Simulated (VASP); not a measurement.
A run of VASP 6.6.1 is set up as follows.

POSCAR

```
Ga2GeO4
1.0
    4.3422469432      0.0000000000      0.0000000000
    0.0000000000      4.3422469432      0.0000000000
    0.0000000000      0.0000000000      5.2194122659
Ga Ge O
2 1 4
Direct
    0.0000000000      0.5000000000      0.5000000000
    0.5000000000      0.0000000000      0.5000000000
    0.0000000000      0.0000000000      0.0000000000
    0.2458454947      0.2458454947      0.2998494925
    0.7541545053      0.7541545053      0.2998494925
    0.2458454947      0.7541545053      0.7001505075
    0.7541545053      0.2458454947      0.7001505075
```

The input INCAR.step1:

```
PREC = Accurate
ENCUT = 660
ISMEAR = -1
SIGMA = 0.03
LREAL = False
LASPH = True
NELM = 120
NBANDS = 41
GGA = PE
ALGO = Normal
EDIFF = 1E-5
LWAVE = True
LCHARG = False
GGA_COMPAT = False
```

INCAR.step2

```
PREC = Accurate
ENCUT = 660
EDIFF = 1E-6
ISMEAR = -1
SIGMA = 0.03
LREAL = False
LASPH = True
NELM = 120
ALGO = Normal
ISIF = 2
LWAVE = False
LCHARG = True
METAGGA = R2SCAN
LMIXTAU = True
LUSE_VDW = True
IVDW_NL = 2
BPARAM = 11.95
CPARAM = 0.0093
LELF = True
LVHAR = True
NBANDS = 41
ISTART = 1
GGA_COMPAT = False
```

The input KPOINTS:

```
Automatic mesh
0
Gamma
  6 6 6
```

Potentials or basis: VASP PAW PBE potentials, release 64 (Ga_d, Ge_d, O).

Launch:

```bash
$ cat potpaw_PBE.64/Ga_d/POTCAR potpaw_PBE.64/Ge_d/POTCAR potpaw_PBE.64/O/POTCAR > POTCAR
$ cp INCAR.step1 INCAR
$ mpirun -np 1 vasp_std > vasp.out
$ cp INCAR.step2 INCAR
$ mpirun -np 1 vasp_std > vasp.out
```

What does it give for the band gap on the k mesh?

1.68 eV.

Estimate the largest force.

0.145 eV/Å.

Stress tensor (GPa, compression positive):
```
0.93 0.00 0.00
0.00 0.93 0.00
0.00 0.00 0.60
```

Caveat: the PAW data sets were made with another functional, which shifts forces and pressure a little. A k mesh can miss the band edges.

Run time: the VASP run behind this (7 atoms in its input) took 13 min (wall time) on one MPI rank of virtual AMD Turin. The host was shared with other jobs.
